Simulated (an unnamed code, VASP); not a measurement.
**One calculation of Ag, two programs**

```
CELL_PARAMETERS angstrom
5.76066 0.00000 0.00000
-2.88033 4.98888 0.00000
0.00000 0.00000 24.51646
ATOMIC_POSITIONS crystal
Ag 0.33333 0.16667 0.32631
Ag 0.33333 0.66667 0.32631
Ag 0.83333 0.16667 0.32631
Ag 0.83333 0.66667 0.32631
Ag 0.66666 0.33345 0.42268
Ag 0.66663 0.83336 0.42281
Ag 0.16676 0.33346 0.42274
Ag 0.16668 0.83343 0.42266
Ag 0.00013 0.50031 0.51875
Ag 0.00017 0.00024 0.51922
Ag 0.49996 0.49996 0.51933
Ag 0.49983 0.00025 0.51892
```

Alike in both runs: task single point; functional PBE; dispersion D3(BJ); k mesh 4 × 4 × 1; occupations gaussian, width 0.1 eV; no spin polarisation.

|  | VASP | unnamed code |
| --- | --- | --- |
| version | VASP 6.6.1 | unnamed code |
| potentials or method | VASP PAW PBE potentials, release 64 (Ag) | scalar-relativistic, plane waves, PAW |
| plane-wave cutoff (eV) | 400 | 420 |
| valence electrons in the cell | 132 | 228 |

```csv
,VASP,unnamed code,unnamed code less VASP
gap on the k mesh at the Fermi level (eV),none,none,-
rms of the force components (eV/Å),0.008,0.009,+0.0010
```

Atom by atom the forces differ by 0.002 eV/Å (rms over components). A gap of «none» marks a metal or a gap that the smearing closes. VASP's potentials hold 132 valence electrons a cell and the unnamed code's 228, so a difference there can come from the potentials and not from the codes.

Run times:

|  | VASP | unnamed code |
| --- | --- | --- |
| wall time | not given | 24 s |
| run on | 1 core | 4 threads |
| processor | virtual AMD Turin | Arm Neoverse V2 |
| launch command | `mpirun -np 1 vasp_std > vasp.out` | `dft run input.yaml --threads 4 --pin off --max-ram 10240MiB --backend cpu --events-out ev --progress --plain --runs-dir out` |

Each time is that of a single run on a host shared with other jobs, which can slow it. A time includes anything else that the run computed. The unnamed code was a development build. These times show the scale of the cost.
